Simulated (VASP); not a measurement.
# Zn18S17 (a cell with a defect) in VASP: single point with PBE

Aim: the single point of Zn18S17 (a cell with a defect) with PBE.

All numbers are computed with VASP 6.6.1; they aren't measurements. Logs are shortened: lines on timing, memory, paths and dates and some standing lists are left out, and cuts for length are marked.

### Step 1. The cell of the first run

The cell holds a defect, 35 atoms: a = 6.603 Å, b = 6.603 Å, c = 18.690 Å, α = 90.00°, β = 90.00°, γ = 120.00°.

### Step 2. Single point, PBE, collinear spin (atoms taken out, then relaxed in part)

File INCAR:

```
PREC = Accurate
ENCUT = 520
EDIFF = 1E-6
ISMEAR = -1
SIGMA = 0.01
LREAL = Auto
LASPH = True
NELM = 150
ALGO = Normal
ISIF = 2
LWAVE = False
LCHARG = True
ISPIN = 2
MAGMOM = 0 0 0 0.5 0.5 0.5 0 0 0 0 0 0 0.5 0 0 0 0 0 0 0 0 0 0 0 0 0 0 0 0 0 0 0 0 0 0
LORBIT = 11
GGA = PE
LELF = True
LVHAR = True
NBANDS = 186
NELECT = 317.0
LUSENCCL = False
```

File KPOINTS:

```
regular mesh
0
Gamma
  3 3 1
```

File POSCAR:

```
Zn18S17
1.0
    5.7180000000      3.3012888392      0.0000000000
   -5.7180000000      3.3012888392      0.0000000000
    0.0000000000      0.0000000000     18.6899900000
Zn S
18 17
Direct
    0.0001186389      0.0000000000     -0.0002292443
    0.3334137317      0.6666380533     -0.0002715093
    0.6667756784      0.3333619467     -0.0002715093
   -0.0194527911      0.0000000000      0.5042213252
    0.3332532280      0.6512279385      0.5033445199
    0.6820252895      0.3487720615      0.5033445199
    0.3337849377      0.3333088482      0.1649927271
    0.6670580595      0.0000000000      0.1648825013
    0.0004760894      0.6666911518      0.1649927271
    0.3336142165      1.0000000000      0.6695878893
    0.6655824119      0.6659507300      0.6689051102
   -0.0003683181      0.3340492700      0.6689051102
    0.3343089285      1.0000000000      0.3239868212
    0.6675771043      0.6668587523      0.3306934418
    0.0007183520      0.3331412477      0.3306934418
    0.3331080306      0.3335743620      0.8344706484
    0.6667064993      0.0000000000      0.8344723095
   -0.0004663314      0.6664256380      0.8344706484
    0.0003292592      0.0000000000      0.1259959114
    0.3337067318      0.6664634817      0.1259675415
    0.6672432500      0.3335365183      0.1259675415
    0.0018914379      0.0000000000      0.6254119759
    0.3329649695      0.6691211538      0.6248721885
    0.6638438157      0.3308788462      0.6248721885
    0.3341604727      0.3336882159      0.2928735394
    0.6679043666      0.0000000000      0.2927166074
    0.0004722569      0.6663117841      0.2928735394
    0.3330590217      1.0000000000      0.7923982047
    0.6664554794      0.6666828339      0.7920249549
   -0.0002273545      0.3333171661      0.7920249549
    0.6663702228      0.6663560549      0.4561978594
    0.0000141680      0.3336439451      0.4561978594
    0.3333875812      0.3333782485      0.9588312741
    0.6668478997      0.0000000000      0.9588416559
    0.0000093327      0.6666217515      0.9588312741
```

Potentials or basis: VASP PAW PBE potentials, release 64 (Zn, S).

The run is started by

```bash
cat potpaw_PBE.64/Zn/POTCAR potpaw_PBE.64/S/POTCAR > POTCAR
mpirun -np 1 vasp_std > vasp.out
```

OUTCAR:

```text
PREC = Accurate
   ENCUT = 520
   EDIFF = 1E-6
   ISMEAR = -1
   LREAL = Auto
   LASPH = True
   NELM = 150
   ISIF = 2
   ISPIN = 2
   LORBIT = 11
   GGA = PE
   NELECT = 317.0

 ion  position               nearest neighbor table
   1  0.000  0.000  1.000-  34 2.33  33 2.33  35 2.33  19 2.36
   2  0.333  0.667  1.000-  33 2.33  34 2.33  35 2.33  20 2.36
   3  0.667  0.333  1.000-  35 2.33  34 2.33  33 2.33  21 2.36
   4  0.981  0.000  0.504-  22 2.27  32 2.32  31 2.32
   5  0.333  0.651  0.503-  23 2.27  32 2.32  31 2.32
   6  0.682  0.349  0.503-  24 2.27  31 2.32  32 2.32
   7  0.334  0.333  0.165-  20 2.32  21 2.32  19 2.32  25 2.39
   8  0.667  0.000  0.165-  19 2.32  20 2.32  21 2.32  26 2.39
   9  0.000  0.667  0.165-  21 2.32  20 2.32  19 2.32  27 2.39
  10  0.334  0.000  0.670-  28 2.30  24 2.34  23 2.34  22 2.34
  11  0.666  0.666  0.669-  29 2.30  24 2.36  23 2.36  22 2.36
  12  1.000  0.334  0.669-  30 2.30  23 2.36  24 2.36  22 2.36
  13  0.334  0.000  0.324-  26 2.28  27 2.28  25 2.28
  14  0.668  0.667  0.331-  26 2.31  27 2.31  25 2.31  31 2.35
  15  0.001  0.333  0.331-  26 2.31  25 2.31  27 2.31  32 2.35
  16  0.333  0.334  0.834-  33 2.32  28 2.34  30 2.34  29 2.34
  17  0.667  0.000  0.834-  34 2.32  30 2.34  29 2.34  28 2.34
[... 16 lines left out ...]
  34  0.667  0.000  0.959-  17 2.32   1 2.33   2 2.33   3 2.33
  35  0.000  0.667  0.959-  18 2.32   3 2.33   1 2.33   2 2.33

  LATTYP: Found a hexagonal cell.
 ALAT       =     6.6025776784
 C/A-ratio  =     2.8307111117

  Lattice vectors:

 A1 = (   5.7180000000,   3.3012888392,   0.0000000000)
 A2 = (  -5.7180000000,   3.3012888392,   0.0000000000)
 A3 = (   0.0000000000,   0.0000000000,  18.6899900000)

Analysis of symmetry for initial positions (statically):
=====================================================================
 Subroutine PRICEL returns:
 Original cell was already a primitive cell.

 Routine SETGRP: Setting up the symmetry group for a
 hexagonal supercell.

 Subroutine GETGRP returns: Found  2 space group operations
 (whereof  2 operations were pure point group operations)
 out of a pool of 24 trial point group operations.

The static configuration has the point symmetry C_1h.

Analysis of symmetry for dynamics (positions and initial velocities):
=====================================================================
 Subroutine PRICEL returns:
 Original cell was already a primitive cell.

 Routine SETGRP: Setting up the symmetry group for a
 hexagonal supercell.

 Subroutine GETGRP returns: Found  2 space group operations
 (whereof  2 operations were pure point group operations)
 out of a pool of 24 trial point group operations.

The dynamic configuration has the point symmetry C_1h.

Analysis of structural, dynamic, and magnetic symmetry:
=====================================================================
 Subroutine PRICEL returns:
 Original cell was already a primitive cell.

 Routine SETGRP: Setting up the symmetry group for a
 hexagonal supercell.

 Subroutine GETGRP returns: Found  2 space group operations
 (whereof  2 operations were pure point group operations)
 out of a pool of 24 trial point group operations.

The overall configuration has the point symmetry C_1h.

 Subroutine INISYM returns: Found  2 space group operations
 (whereof  2 operations are pure point group operations),
 and found     1 'primitive' translations

----------------------------------------------------------------------------------------

                                     Primitive cell

  volume of cell :     705.6133

  direct lattice vectors                    reciprocal lattice vectors
     5.718000000  3.301288839  0.000000000     0.087443162  0.151455999 -0.000000000
    -5.718000000  3.301288839  0.000000000    -0.087443162  0.151455999  0.000000000
     0.000000000  0.000000000 18.689990000     0.000000000 -0.000000000  0.053504577

  length of vectors
     6.602577678  6.602577678 18.689990000     0.174886324  0.174886324  0.053504577

  position of ions in fractional coordinates (direct lattice)
     0.000118639  0.000000000  0.999770756
     0.333413732  0.666638053  0.999728491
     0.666775678  0.333361947  0.999728491
     0.980547209  0.000000000  0.504221325
     0.333253228  0.651227938  0.503344520
     0.682025289  0.348772062  0.503344520
[... 27 lines left out ...]
     0.666847900  0.000000000  0.958841656
     0.000009333  0.666621752  0.958831274

[... 76 lines left out ...]
   NGX,Y,Z   is equivalent  to a cutoff of  12.59, 12.59, 12.45 a.u.
   NGXF,Y,Z  is equivalent  to a cutoff of  25.18, 25.18, 24.91 a.u.
 SYSTEM =  unknown system
   PREC   = accura    normal or accurate (medium, high low for compatibility)
   ISTART =      0    job   : 0-new  1-cont  2-samecut
   ICHARG =      2    charge: 1-file 2-atom 10-const
   ISPIN  =      2    spin polarized calculation?
   LNONCOLLINEAR =      F non collinear calculations
   LSORBIT =      F    spin-orbit coupling
   LASPH  =      T    aspherical Exc in radial PAW
   ENCUT  =  520.0 eV  38.22 Ry    6.18 a.u.  12.28 12.28 34.75*2*pi/ulx,y,z
   NELM   =    150;   NELMIN=  2; NELMDL= -5     # of ELM steps
   EDIFF  = 0.1E-05   stopping-criterion for ELM
   LREAL  =      T    real-space projection
   EDIFFG = 0.1E-04   stopping-criterion for IOM
   NSW    =      0    number of steps for IOM
   IBRION =     -1    ionic relax: 0-MD 1-quasi-New 2-CG
   NFREE  =      0    steps in history (QN), initial steepest desc. (CG)
   ISIF   =      2    stress and relaxation
   ISYM   =      2    0-nonsym 1-usesym 2-fastsym
   POTIM  = 0.5000    time-step for ionic-motion
   TEBEG  =    0.0;   TEEND  =   0.0 temperature during run
   PSTRESS=    0.0 pullay stress
   NELECT =     317.0000    total number of electrons
   NUPDOWN=      -1.0000    fix difference up-down
   EMIN   =  10.00;   EMAX   =-10.00  energy-range for DOS
   EFERMI =   0.00;   METHOD = LEGACY
   ISMEAR =    -1;   SIGMA  =   0.01  broadening in eV -4-tet -1-fermi 0-gaus
   EFERMI_NEDOS =   21; number of points for ismear=-14 and -15
   IALGO  =     38    algorithm
   IMIX   =      4    mixing-type and parameters
     AMIX     =   0.40;   BMIX     =  1.00
     AMIX_MAG =   1.60;   BMIX_MAG =  1.00
  volume/ion in A,a.u.               =      20.16       136.05
  Fermi-wavevector in a.u.,A,eV,Ry     =   1.253831  2.369397 21.389613  1.572092
  Thomas-Fermi vector in A             =   2.387665
   LORBIT       =     11    0 simple, 1 ext, 2 COOP (PROOUT), +10 PAW based schemes
   GGA     = PE    functional components
   LHFCALC =     F    Hartree Fock is set to
   AEXX    =    0.0000 exact exchange contribution
   IVDW    =     0    specifies the selected vdW correction
   LEPSILON=     F    determine dielectric tensor
   LRPA    =     F    only Hartree local field effects (RPA)
 spin polarized calculation
  energy-cutoff  :      520.00
  volume of cell :      705.61
 maximum number of plane-waves:     19101
 NGX is ok and might be reduce to    50

 number of electron     317.0000012 magnetization       0.7791647

 Free energy of the ion-electron system (eV)
  ---------------------------------------------------
  ext. energy  EPLUGINS =         0.00000000
  ---------------------------------------------------
  free energy    TOTEN  =      -118.11665577 eV

  energy without entropy =     -118.11367286  energy(sigma->0) =     -118.11516431

 E-fermi :   2.9171     XC(G=0):  -9.4895

 val. band max:        2.9037795703   @ k =   0.0000   0.3333   0.0000
 cond. band min:       3.1915434263   @ k =   0.3333   0.3333   0.0000
 fundamental gap:      0.2877638559
 Fermi energy:         2.9170941778

 spin component 1

 k-point     1 :       0.0000    0.0000    0.0000
  band No.  band energies     occupation
      1     -11.4301      1.00000
      2     -11.1576      1.00000
      3     -10.9767      1.00000
      4     -10.7229      1.00000
      5     -10.6653      1.00000
      6     -10.5348      1.00000
[... 681 lines left out ...]
    169       6.0788      0.00000
    170       6.0810      0.00000
 Fermi energy:         2.9170941778

 spin component 2

 k-point     1 :       0.0000    0.0000    0.0000
  band No.  band energies     occupation
      1     -11.4035      1.00000
      2     -11.1457      1.00000
      3     -10.9616      1.00000
      4     -10.7103      1.00000
      5     -10.6237      1.00000
      6     -10.5315      1.00000
[... 681 lines left out ...]
    169       6.0883      0.00000
    170       6.0906      0.00000
 [bands above 170 left out]

------------------------ aborting loop because EDIFF is reached ----------------------------------------

  FORCE on cell =-STRESS in cart. coord.  units (eV):
  Direction    XX          YY          ZZ          XY          YZ          ZX
  --------------------------------------------------------------------------------------
  -------------------------------------------------------------------------------------
  Total        2.2275114      2.1823158      2.1636927      0.0391406     -0.0334122     -0.0578717
  in kB        5.0578248      4.9552028      4.9129170      0.0888732     -0.0758663     -0.1314045
  external PRESSURE =       4.9753149 kB  Pullay stress =       0.0000000 kB

 VOLUME and BASIS-vectors are now :
 -----------------------------------------------------------------------------
  energy-cutoff  :      520.00
  volume of cell :      705.61
      direct lattice vectors                 reciprocal lattice vectors
     5.718000000  3.301288839  0.000000000     0.087443162  0.151455999 -0.000000000
    -5.718000000  3.301288839  0.000000000    -0.087443162  0.151455999  0.000000000
     0.000000000  0.000000000 18.689990000     0.000000000 -0.000000000  0.053504577

 POSITION                                       TOTAL-FORCE (eV/Angst)
 -----------------------------------------------------------------------------------
      0.00068      0.00039     18.68571         0.000348      0.000201     -0.003546
     -1.90538      3.30146     18.68492        -0.000608      0.000408     -0.003809
      1.90646      3.30174     18.68492         0.000049     -0.000731     -0.003809
      5.60677      3.23707      9.42389         0.019406      0.011204     -0.007851
     -1.81818      3.25006      9.40750        -0.022616      0.019971      0.003149
      1.90554      3.40296      9.40750         0.005987     -0.029572      0.003149
[... 27 lines left out ...]
      3.81304      2.20146     17.92074        -0.002371     -0.001369      0.010957
     -3.81169      2.20074     17.92055        -0.000792      0.003527      0.011017
 -----------------------------------------------------------------------------------
    total drift:                                0.000972      0.000513      0.004093

  FREE ENERGIE OF THE ION-ELECTRON SYSTEM (eV)
  ---------------------------------------------------
  free  energy   TOTEN  =      -118.1166557696 eV

  energy  without entropy=     -118.1136728553  energy(sigma->0) =     -118.11516431

 total charge

# of ion       s       p       d       tot
------------------------------------------
    1        0.517   0.474   9.799  10.790
    2        0.517   0.474   9.799  10.790
    3        0.517   0.474   9.799  10.790
    4        0.541   0.410   9.785  10.737
    5        0.540   0.409   9.785  10.733
    6        0.540   0.409   9.785  10.733
[... 27 lines left out ...]
   34        1.313   2.436   0.000   3.749
   35        1.313   2.436   0.000   3.749
--------------------------------------------------
tot         31.779  49.678 176.334 257.791

 magnetization (x)

# of ion       s       p       d       tot
------------------------------------------
    1       -0.000   0.000   0.000   0.000
    2        0.000   0.000   0.000   0.000
    3        0.000   0.000   0.000   0.000
    4        0.012   0.024   0.001   0.036
    5        0.014   0.026   0.001   0.041
    6        0.014   0.026   0.001   0.041
[... 27 lines left out ...]
   34       -0.000   0.000   0.000   0.000
   35       -0.000   0.000   0.000   0.000
--------------------------------------------------
tot          0.055   0.202   0.008   0.265
```

It took 6.6 min on 1 × NVIDIA H100 80GB with 1 thread of AMD EPYC 7R13 (Zen 3), shared host; peak memory 2.1 GiB.

Results:

- Free energy: -118.1167 eV
- Largest force: 0.031 eV/Å
- Net moment: 0.78 μB per cell
- Site moments: Zn +0.00, +0.04, +0.02, -0.00 (each value once); S +0.00, +0.01, -0.00, +0.03 (each value once) μB
- Valence electrons inside the program's atomic spheres: Zn 10.79, 10.74, 10.73, 10.80, 10.78, 10.77, 10.81 (each value once); S 3.75, 3.74 (each value once)

Forces on the atoms (eV/Å):
```
Zn   0.000  0.000 -0.004
Zn  -0.001  0.000 -0.004
Zn   0.000 -0.001 -0.004
Zn   0.019  0.011 -0.008
Zn  -0.023  0.020  0.003
Zn   0.006 -0.030  0.003
Zn   0.004 -0.001 -0.005
Zn  -0.006 -0.003 -0.006
Zn   0.001  0.004 -0.005
Zn  -0.009 -0.005  0.001
Zn  -0.001  0.011 -0.014
Zn   0.009 -0.006 -0.014
Zn   0.001  0.001  0.001
Zn   0.000 -0.004  0.010
Zn  -0.003  0.001  0.010
Zn   0.002  0.002 -0.006
Zn  -0.005 -0.003 -0.006
Zn   0.003  0.001 -0.006
S    0.004  0.002  0.003
S   -0.004  0.003  0.005
S    0.001 -0.005  0.005
S    0.004  0.003  0.024
S   -0.002 -0.001  0.030
S   -0.002 -0.001  0.030
S    0.002  0.002 -0.021
S   -0.004 -0.002 -0.018
S    0.002  0.001 -0.021
S    0.007  0.004  0.020
S    0.001 -0.008  0.003
S   -0.007  0.005  0.003
S   -0.002  0.002 -0.021
S    0.001 -0.002 -0.021
S    0.003 -0.002  0.011
S   -0.002 -0.001  0.011
S   -0.001  0.004  0.011
```

Caveat: the k points lie up to 0.37 Å⁻¹ apart; the cell carries a net charge on a neutralising background, which shifts energy and pressure; the cell differs from its parent crystal (atoms taken out, then relaxed in part); the cell is charged against a uniform background, so pressure and absolute levels hang on convention.
